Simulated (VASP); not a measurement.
Set up this calculation in VASP 6.6.1, as the native input.

```yaml
Task: relaxation of cell and atoms
Functional: PBEsol
Potentials_or_basis: VASP PAW PBE potentials, release 64 (Hg, Te)
Cutoff: 600 eV
k_mesh: 12 × 12 × 4
Occupations: gaussian, width 0.02 eV
Spin: no spin polarisation
Dipole_correction: no
Further_INCAR_settings: ALGO = Normal; EDIFF = 1e-06; IBRION = 2; EDIFFG = -0.005; NSW = 100; ISIF = 3
```

The structure of HgTe lies in POSCAR:

```
HgTe
1.0
    4.5111783451      0.0000000000      0.0000000000
   -2.2555891726      3.9067950479      0.0000000000
    0.0000000000      0.0000000000     10.1606061962
Hg Te
3 3
Direct
    0.6441468954      0.6441468954      0.0000000000
    0.3558531046      0.0000000000      0.6666666667
    0.0000000000      0.3558531046      0.3333333333
    0.5411585444      0.5411585444      0.5000000000
    0.4588414556      0.0000000000      0.1666666667
    0.0000000000      0.4588414556      0.8333333333
```

One way to write it, as run:

INCAR

```
PREC = Accurate
ENCUT = 600
EDIFF = 1E-6
ISMEAR = 0
SIGMA = 0.02
LREAL = False
LASPH = True
NELM = 80
ALGO = Normal
ISIF = 3
LWAVE = False
LCHARG = False
GGA = PS
IBRION = 2
NSW = 100
EDIFFG = -0.005
```

KPOINTS

```
regular mesh
0
Gamma
  12 12 4
```

Potentials or basis: VASP PAW PBE potentials, release 64 (Hg, Te).

Command:

```sh
$ cat potpaw_PBE.64/Hg/POTCAR potpaw_PBE.64/Te/POTCAR > POTCAR
$ mpirun -np 1 vasp_std > vasp.out
```

Results of the run:

| Quantity | Value |
| --- | --- |
| Relaxed volume | 29.94 Å³/atom |
| Relaxed cell | a = 4.516 Å, b = 4.516 Å, c = 10.171 Å, α = 90.00°, β = 90.00°, γ = 120.00° |
| Space group after relaxing (to 0.1 Å) | P3_221 (No. 154) |
| Energy gained by relaxing | 0.1 meV/atom |
| Ionic steps | 19 |
| Pressure after relaxing | 0.0 GPa |
| Largest force after relaxing | 0.003 eV/Å |
| Band gap on the k mesh | 0.31 eV (least direct gap 0.53 eV) |

Caveat: the PAW data sets were made with another functional, which shifts forces and pressure a little; spin-orbit coupling is left out, which moves the levels of the heavy elements.

Wall time 55 min on 1 thread of Oxide Virtual Turin-like Processor, with other jobs on the host, peak memory 0.59 GiB.
